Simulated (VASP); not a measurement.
# Al2Cd3P4 (R-3m) in VASP: further runs

Al2Cd3P4 is run at these levels: PBE; tasks: single point.

Everything below comes from runs of VASP 6.6.1. Logs are shortened: lines on timing, memory, paths and dates and some standing lists are left out, and cuts for length are marked.

## (1) The cell of the first run

Symmetry: R-3m, No. 166, trigonal system. Conventional cell: a = 6.425 Å, b = 6.425 Å, c = 18.339 Å, α = 90.00°, β = 90.00°, γ = 120.00°. Within 2.5 Å of Al (site symmetry 3m) lie 1 P at 1.87 Å. Within 2.5 Å of Cd (site symmetry 3m) lie 3 P at 1.87 Å. Cd (site symmetry -3m) has 2 Cd at 2.84 Å and 6 P at 3.58 Å within 3.7 Å. Within 2.5 Å of P (site symmetry 2/m) lie 2 Cd at 1.87 Å. P (site symmetry -3m) has 2 Al at 1.87 Å within 2.5 Å.

The cell was generated, and may not be a known phase.

## (2) Single point, PBE

The input, INCAR:

```
PREC = Accurate ; ENCUT = 520
EDIFF = 1E-6 ; ISMEAR = 0
SIGMA = 0.1 ; LREAL = F
LASPH = T ; NELM = 60
ALGO = Normal ; ISIF = 2
LWAVE = F ; LCHARG = T
GGA = PE ; LELF = T
LVHAR = T ; NBANDS = 41
```

The input, KPOINTS:

```
regular mesh
0
Gamma
  3 3 3
```

The input, POSCAR:

```
Al2Cd3P4
1.0
    3.2127057900      1.8548565500      6.1131305300
   -3.2127057900      1.8548565500      6.1131305300
    0.0000000000     -3.7097131100      6.1131305300
Al Cd P
2 3 4
Direct
    0.6018836800      0.6018836800      0.6018836800
    0.3981163200      0.3981163200      0.3981163200
    0.1550324700      0.1550324700      0.1550324700
    0.8449675300      0.8449675300      0.8449675300
    0.0000000000      0.0000000000      0.0000000000
    0.0000000000      0.0000000000      0.5000000000
    0.5000000000      0.0000000000      0.0000000000
    0.0000000000      0.5000000000      0.0000000000
    0.5000000000      0.5000000000      0.5000000000
```

Potentials or basis: VASP PAW PBE potentials, release 64 (Al, Cd, P).

On the command line:

```
$ cat potpaw_PBE.64/Al/POTCAR potpaw_PBE.64/Cd/POTCAR potpaw_PBE.64/P/POTCAR > POTCAR
$ mpirun -np 1 vasp_std > vasp.out
```

OUTCAR:

```text
PREC = Accurate
   ENCUT = 520
   EDIFF = 1E-6
   ISMEAR = 0
   LREAL = F
   LASPH = T
   NELM = 60
   ISIF = 2
   GGA = PE

 ion  position               nearest neighbor table
   1  0.602  0.602  0.602-   9 1.87
   2  0.398  0.398  0.398-   9 1.87
   3  0.155  0.155  0.155-   7 1.87   8 1.87   6 1.87   5 2.84   4 3.73   4 3.73   4 3.73
   4  0.845  0.845  0.845-   7 1.87   8 1.87   6 1.87   5 2.84   3 3.73   3 3.73   3 3.73
   5  0.000  0.000  0.000-   3 2.84   4 2.84
   6  0.000  0.000  0.500-   3 1.87   4 1.87
   7  0.500  0.000  0.000-   3 1.87   4 1.87
   8  0.000  0.500  0.000-   3 1.87   4 1.87
   9  0.500  0.500  0.500-   1 1.87   2 1.87

  LATTYP: Found a trigonal (rhomboedric) cell.
 ALAT       =     7.1506878124
 COS(alpha) =     0.5962837115

  Lattice vectors:

 A1 = (   3.2127057900,   1.8548565500,   6.1131305300)
 A2 = (  -3.2127057900,   1.8548565500,   6.1131305300)
 A3 = (   0.0000000000,  -3.7097131100,   6.1131305300)

Analysis of symmetry for initial positions (statically):
=====================================================================
 Subroutine PRICEL returns:
 Original cell was already a primitive cell.

 Routine SETGRP: Setting up the symmetry group for a
 trigonal (rhombohedral) supercell.

 Subroutine GETGRP returns: Found 12 space group operations
 (whereof 12 operations were pure point group operations)
 out of a pool of 12 trial point group operations.

The static configuration has the point symmetry D_3d.

Analysis of symmetry for dynamics (positions and initial velocities):
=====================================================================
 Subroutine PRICEL returns:
 Original cell was already a primitive cell.

 Routine SETGRP: Setting up the symmetry group for a
 trigonal (rhombohedral) supercell.

 Subroutine GETGRP returns: Found 12 space group operations
 (whereof 12 operations were pure point group operations)
 out of a pool of 12 trial point group operations.

The dynamic configuration has the point symmetry D_3d.

 Subroutine INISYM returns: Found 12 space group operations
 (whereof 12 operations are pure point group operations),
 and found     1 'primitive' translations

----------------------------------------------------------------------------------------

                                     Primitive cell

  volume of cell :     218.5728

  direct lattice vectors                    reciprocal lattice vectors
     3.212705790  1.854856550  6.113130530     0.155632054  0.089854208  0.054527436
    -3.212705790  1.854856550  6.113130530    -0.155632054  0.089854208  0.054527436
     0.000000000 -3.709713110  6.113130530     0.000000000 -0.179708416  0.054527436

  length of vectors
     7.150687812  7.150687812  7.150687816     0.187798712  0.187798712  0.187798712

  position of ions in fractional coordinates (direct lattice)
     0.601883680  0.601883680  0.601883680
     0.398116320  0.398116320  0.398116320
     0.155032470  0.155032470  0.155032470
     0.844967530  0.844967530  0.844967530
     0.000000000  0.000000000  0.000000000
     0.000000000  0.000000000  0.500000000
     0.500000000  0.000000000  0.000000000
     0.000000000  0.500000000  0.000000000
     0.500000000  0.500000000  0.500000000

  ion indices of the primitive-cell ions
   primitive index   ion index
                 1           1
                 2           2
                 3           3
                 4           4
                 5           5
                 6           6
                 7           7
                 8           8
                 9           9

----------------------------------------------------------------------------------------

 KPOINTS: regular mesh

Automatic generation of k-mesh.
 Grid dimensions read from file:
 generate k-points for:    3    3    3

 Generating k-lattice:

  Cartesian coordinates                     Fractional coordinates (reciprocal lattice)
     0.051877351  0.029951403  0.018175812     0.333333333 -0.000000000  0.000000000
    -0.051877351  0.029951403  0.018175812    -0.000000000  0.333333333  0.000000000
     0.000000000 -0.059902805  0.018175812     0.000000000  0.000000000  0.333333333

  Length of vectors
     0.062599571  0.062599571  0.062599571

  Shift w.r.t. Gamma in fractional coordinates (k-lattice)
     0.000000000  0.000000000  0.000000000

 Subroutine IBZKPT returns following result:
 ===========================================

 Found      6 irreducible k-points:

 Following reciprocal coordinates:
            Coordinates               Weight
  0.000000  0.000000  0.000000      1.000000
  0.333333  0.000000 -0.000000      6.000000
  0.333333  0.333333 -0.000000      6.000000
 -0.333333  0.333333  0.000000      6.000000
  0.333333  0.333333  0.333333      2.000000
 -0.333333  0.333333  0.333333      6.000000
   k-points           NKPTS =      6   k-points in BZ     NKDIM =      6   number of bands    NBANDS=     41
[... 43 lines left out ...]
   LHFCALC =     F    Hartree Fock is set to
   AEXX    =    0.0000 exact exchange contribution
   IVDW    =     0    specifies the selected vdW correction
   LEPSILON=     F    determine dielectric tensor
   LRPA    =     F    only Hartree local field effects (RPA)
 non-spin polarized calculation
 Gauss-broadening in eV      SIGMA  =   0.10
  energy-cutoff  :      520.00
  volume of cell :      218.57
 maximum number of plane-waves:      5906
 NGX is ok and might be reduce to    54

 number of electron      61.9999995 magnetization

 Free energy of the ion-electron system (eV)
  ---------------------------------------------------
  ext. energy  EPLUGINS =         0.00000000
  ---------------------------------------------------
  free energy    TOTEN  =         1.00454040 eV

  energy without entropy =        1.05026153  energy(sigma->0) =        1.02740097

 E-fermi :   3.1945     XC(G=0):  -8.9766

 val. band max:        3.1846705595   @ k =  -0.3333   0.3333   0.0000
 cond. band min:       3.3678832145   @ k =   0.3333   0.3333  -0.0000
 fundamental gap:      0.1832126550
 Fermi energy:         3.1944848625

 k-point     1 :       0.0000    0.0000    0.0000
  band No.  band energies     occupation
      1     -11.7573      2.00000
      2     -11.5956      2.00000
      3     -11.5956      2.00000
      4     -10.5828      2.00000
      5     -10.5828      2.00000
      6      -9.4431      2.00000
[... 33 lines left out ...]
     40       8.1577      0.00000
     41       8.6606      0.00000

 k-point     2 :       0.3333    0.0000   -0.0000
  band No.  band energies     occupation
      1     -11.6759      2.00000
      2     -11.6210      2.00000
      3     -11.6188      2.00000
      4     -10.5124      2.00000
      5     -10.3611      2.00000
      6      -9.7107      2.00000
[... 33 lines left out ...]
     40       7.9218      0.00000
     41       8.6665      0.00000

 k-point     3 :       0.3333    0.3333   -0.0000
  band No.  band energies     occupation
      1     -11.6753      2.00000
      2     -11.6208      2.00000
      3     -11.6187      2.00000
      4     -10.5125      2.00000
      5     -10.3608      2.00000
      6      -9.7133      2.00000
[... 33 lines left out ...]
     40       8.0360      0.00000
     41       8.3947      0.00000

 k-point     4 :      -0.3333    0.3333    0.0000
  band No.  band energies     occupation
      1     -11.6467      2.00000
      2     -11.6306      2.00000
      3     -11.6300      2.00000
      4     -10.4459      2.00000
      5     -10.0311      2.00000
      6     -10.0279      2.00000
[... 33 lines left out ...]
     40       7.7953      0.00000
     41       8.2747      0.00000

 k-point     5 :       0.3333    0.3333    0.3333
  band No.  band energies     occupation
      1     -11.7546      2.00000
      2     -11.5954      2.00000
      3     -11.5954      2.00000
      4     -10.5829      2.00000
      5     -10.5829      2.00000
      6      -9.4548      2.00000
[... 33 lines left out ...]
     40       7.1983      0.00000
     41       7.4726      0.00000

 k-point     6 :      -0.3333    0.3333    0.3333
  band No.  band energies     occupation
      1     -11.6744      2.00000
      2     -11.6208      2.00000
      3     -11.6188      2.00000
      4     -10.5125      2.00000
      5     -10.3602      2.00000
      6      -9.7174      2.00000
[... 33 lines left out ...]
     40       7.4346      0.00000
     41       7.7888      0.00000

------------------------ aborting loop because EDIFF is reached ----------------------------------------

  FORCE on cell =-STRESS in cart. coord.  units (eV):
  Direction    XX          YY          ZZ          XY          YZ          ZX
  --------------------------------------------------------------------------------------
  -------------------------------------------------------------------------------------
  Total       89.2622508     89.2622509     43.9995627      0.0000000     -0.0000000      0.0000000
  in kB      654.3079721    654.3079726    322.5245206      0.0000000     -0.0000002      0.0000000
  external PRESSURE =     543.7134885 kB  Pullay stress =       0.0000000 kB

 VOLUME and BASIS-vectors are now :
 -----------------------------------------------------------------------------
  energy-cutoff  :      520.00
  volume of cell :      218.57
      direct lattice vectors                 reciprocal lattice vectors
     3.212705790  1.854856550  6.113130530     0.155632054  0.089854208  0.054527436
    -3.212705790  1.854856550  6.113130530    -0.155632054  0.089854208  0.054527436
     0.000000000 -3.709713110  6.113130530     0.000000000 -0.179708416  0.054527436

 POSITION                                       TOTAL-FORCE (eV/Angst)
 -----------------------------------------------------------------------------------
      0.00000     -0.00000     11.03818        -0.000000     -0.000000     10.505063
      0.00000     -0.00000      7.30121        -0.000000      0.000000    -10.505063
      0.00000     -0.00000      2.84320        -0.000000      0.000000     -4.459851
      0.00000     -0.00000     15.49619        -0.000000     -0.000000      4.459851
      0.00000      0.00000      0.00000        -0.000000      0.000000      0.000000
      0.00000     -1.85486      3.05657        -0.000000      0.000000      0.000000
      1.60635      0.92743      3.05657         0.000000     -0.000000      0.000000
     -1.60635      0.92743      3.05657         0.000000      0.000000      0.000000
      0.00000     -0.00000      9.16970        -0.000000     -0.000000      0.000000
 -----------------------------------------------------------------------------------
    total drift:                               -0.000000     -0.000000      0.000000

  FREE ENERGIE OF THE ION-ELECTRON SYSTEM (eV)
  ---------------------------------------------------
  free  energy   TOTEN  =         1.0045404049 eV

  energy  without entropy=        1.0502615348  energy(sigma->0) =        1.02740097
```

Wall time 99 s (1 thread of Intel Xeon Platinum 8488C (Sapphire Rapids), shared host); peak memory 0.4 GiB.

What came out:

* Free energy: 1.0045 eV
* Pressure: 54.4 GPa
* Largest force: 10.505 eV/Å
* Band gap on the k mesh: zero (bands 31 and 32 overlap by 0.34 eV)

Forces in eV/Å, atoms in the order of the input:
```
Al    0.000   0.000  10.505
Al    0.000   0.000 -10.505
Cd    0.000   0.000  -4.460
Cd    0.000   0.000   4.460
Cd    0.000   0.000   0.000
P     0.000   0.000   0.000
P     0.000   0.000   0.000
P     0.000   0.000   0.000
P     0.000   0.000   0.000
```

Levels at points of the mesh, in eV from the Fermi level:
| k point | band 27 | band 28 | band 29 | band 30 | band 31 | band 32 | band 33 | band 34 | band 35 | band 36 |
| --- | --- | --- | --- | --- | --- | --- | --- | --- | --- | --- |
| (0.00, 0.00, 0.00) | -1.17 | -1.09 | -0.46 | -0.46 | -0.15 | 0.57 | 0.57 | 0.73 | 2.74 | 2.74 |

Caveat: the k points lie up to 0.39 Å⁻¹ apart; semilocal functionals underestimate gaps, and a narrow one can read as zero; forces of over 1 eV/Å act on the atoms, so gaps and moduli don't describe the material at rest.

## (3) Single point, PBE

This run uses another cell than the first one, of 25.88 Å³/atom.

The input, INCAR:

```
SYSTEM = Al2Cd3P4
PREC     = Accurate       ! precision mode
ENCUT    = 520            ! plane-wave cutoff, eV
EDIFF    = 1E-6           ! SCF threshold, eV
ISMEAR   = 0              ! smearing method
SIGMA    = 0.1            ! smearing width, eV
LREAL    = .FALSE.        ! projectors in reciprocal space
LASPH    = .TRUE.         ! aspherical terms in the spheres
NELM     = 80             ! most SCF steps
ALGO     = Normal         ! electronic algorithm
ISIF     = 2              ! what is computed and relaxed
LWAVE    = .FALSE.        ! write WAVECAR
LCHARG   = .FALSE.        ! write CHGCAR
GGA      = PE             ! functional
NBANDS   = 41             ! bands
```

The input, KPOINTS:

```
regular mesh
0
G
  3 3 3
  0 0 0
```

The input, POSCAR:

```
Al2Cd3P4
1.0
    2.5275317754      1.4592711480     10.5235809236
   -2.5275317754      1.4592711480     10.5235809236
    0.0000000000     -2.9185423047     10.5235809224
Al Cd P
2 3 4
Direct
    0.5777086526      0.5777086526      0.5777086526
    0.4222913474      0.4222913474      0.4222913474
    0.0874099772      0.0874099772      0.0874099772
    0.9125900228      0.9125900228      0.9125900228
    0.0000000000      0.0000000000      0.0000000000
    0.0000000000      0.0000000000      0.5000000000
    0.5000000000      0.0000000000      0.0000000000
    0.0000000000      0.5000000000      0.0000000000
    0.5000000000      0.5000000000      0.5000000000
```

Potentials or basis: VASP PAW PBE potentials, release 64 (Al, Cd, P).

On the command line:

```
$ cat potpaw_PBE.64/Al/POTCAR potpaw_PBE.64/Cd/POTCAR potpaw_PBE.64/P/POTCAR > POTCAR
$ mpirun -np 1 vasp_std > vasp.out
```

Wall time 8.2 min (1 thread of Intel Xeon Platinum 8488C (Sapphire Rapids), shared host); peak memory 1 GiB.

The run converged. Its results:

```
Free energy            : -25.7303 eV
Pressure               : 0.1 GPa
Largest force          : 0.006 eV/Å
Band gap on the k mesh : zero (bands 31 and 32 overlap by 0.67 eV)
```

Forces in eV/Å, atoms in the order of the input:
```
Al   0.000  0.000 -0.006
Al   0.000  0.000  0.006
Cd   0.000  0.000  0.002
Cd   0.000  0.000 -0.002
Cd   0.000  0.000  0.000
P    0.000  0.000  0.000
P    0.000  0.000  0.000
P    0.000  0.000  0.000
P    0.000  0.000  0.000
```

Stress tensor (GPa, compression positive):
```
-0.05  0.00  0.00
 0.00 -0.05  0.00
 0.00  0.00  0.27
```

Levels at points of the mesh, in eV from the Fermi level:
```csv
k point,band 29,band 30,band 31,band 32,band 33,band 34
"(0.00, 0.00, 0.00)",-0.59,0.60,0.60,1.25,1.81,1.81
```

Caveat: the k points lie up to 0.48 Å⁻¹ apart, too coarse for converged energies and pressures of a metal.

## (4) Single point, PBE

This run uses another cell than the first one, of 26.55 Å³/atom.

The input, INCAR:

```
SYSTEM = Al2Cd3P4
PREC = Accurate
ENCUT = 520
EDIFF = 1E-7
ISMEAR = 0
SIGMA = 0.1
LREAL = .FALSE.
LASPH = .TRUE.
NELM = 100
ALGO = Normal
ISIF = 2
LWAVE = .FALSE.
LCHARG = .TRUE.
GGA = PE
LELF = .TRUE.
LVHAR = .TRUE.
NBANDS = 41
```

The input, KPOINTS:

```
regular mesh
0
G
  6 6 6
  0 0 0
```

The input, POSCAR:

```
Al2Cd3P4
1.0
    2.5744298905      1.4863477903     10.4080171932
   -2.5744298905      1.4863477903     10.4080171932
    0.0000000000     -2.9726955806     10.4080171932
Al Cd P
2 3 4
Direct
    0.5774223407      0.5774223407      0.5774223407
    0.4225776593      0.4225776593      0.4225776593
    0.0887481875      0.0887481875      0.0887481875
    0.9112518125      0.9112518125      0.9112518125
    0.0000000000      0.0000000000      0.0000000000
    0.0000000000      0.0000000000      0.5000000000
    0.5000000000      0.0000000000      0.0000000000
    0.0000000000      0.5000000000      0.0000000000
    0.5000000000      0.5000000000      0.5000000000
```

On the command line:

```
$ cat potpaw_PBE.64/Al/POTCAR potpaw_PBE.64/Cd/POTCAR potpaw_PBE.64/P/POTCAR > POTCAR
$ mpirun -np 1 vasp_std > vasp.out
```

Wall time 42 min (1 thread of Intel Xeon Platinum 8488C (Sapphire Rapids), shared host); peak memory 1.2 GiB.

It converged, with:

```
Free energy            : -26.3988 eV
Pressure               : -0.2 GPa
Largest force          : 0.033 eV/Å
Band gap on the k mesh : zero (bands 31 and 32 overlap by 1.04 eV)
```

Forces in eV/Å, atoms in the order of the input:
```
Al   0.000  0.000 -0.033
Al   0.000  0.000  0.033
Cd   0.000  0.000  0.022
Cd   0.000  0.000 -0.022
Cd   0.000  0.000  0.000
P    0.000  0.000  0.000
P    0.000  0.000  0.000
P    0.000  0.000  0.000
P    0.000  0.000  0.000
```

Levels at points of the mesh, in eV from the Fermi level:
| k point | band 28 | band 29 | band 30 | band 31 | band 32 | band 33 | band 34 | band 35 |
| --- | --- | --- | --- | --- | --- | --- | --- | --- |
| (0.00, 0.00, 0.00) | -0.63 | -0.63 | 0.58 | 0.58 | 1.08 | 1.82 | 1.82 | 2.01 |
| (0.50, 0.00, 0.00) | -1.84 | -1.59 | -1.35 | -1.34 | -0.01 | 0.43 | 0.57 | 0.67 |
| (0.50, 0.50, 0.00) | -1.92 | -1.90 | -1.56 | -1.33 | 0.34 | 0.51 | 0.57 | 1.39 |
| (0.50, 0.50, 0.50) | -0.58 | -0.37 | 0.48 | 0.48 | 0.68 | 1.13 | 1.99 | 1.99 |

## (5) The runs side by side

| cell | k mesh | gap on the mesh (eV) | pressure (GPa) | largest force (eV/Å) |
| --- | --- | --- | --- | --- |
| a = 7.151 Å, angles 53.4°, 9 atoms, atomic positions A | 3 × 3 × 3 | none | 54.4 | 10.51 |
| a = 10.921 Å, angles 26.8°, 9 atoms, atomic positions B | 3 × 3 × 3 | none | 0.1 | 0.01 |
| a = 10.824 Å, angles 27.5°, 9 atoms, atomic positions C | 6 × 6 × 6 | none | -0.2 | 0.03 |

Alike in all rows: task single point; level PBE; potentials or basis VASP PAW PBE potentials, release 64 (Al, Cd, P); no spin polarisation; cutoff (eV) 520; smearing gaussian 0.1 eV.

Caveats: some runs use coarse meshes; semilocal functionals underestimate gaps, and a narrow one can read as zero (at least some runs); forces of over 1 eV/Å act on the atoms, so gaps and moduli don't describe the material at rest (at least some runs).

Total energies depend on the potentials used, so only differences within one code and one set of settings carry meaning.

The gap in the log of VASP goes by the Fermi energy; the results here count the filled bands.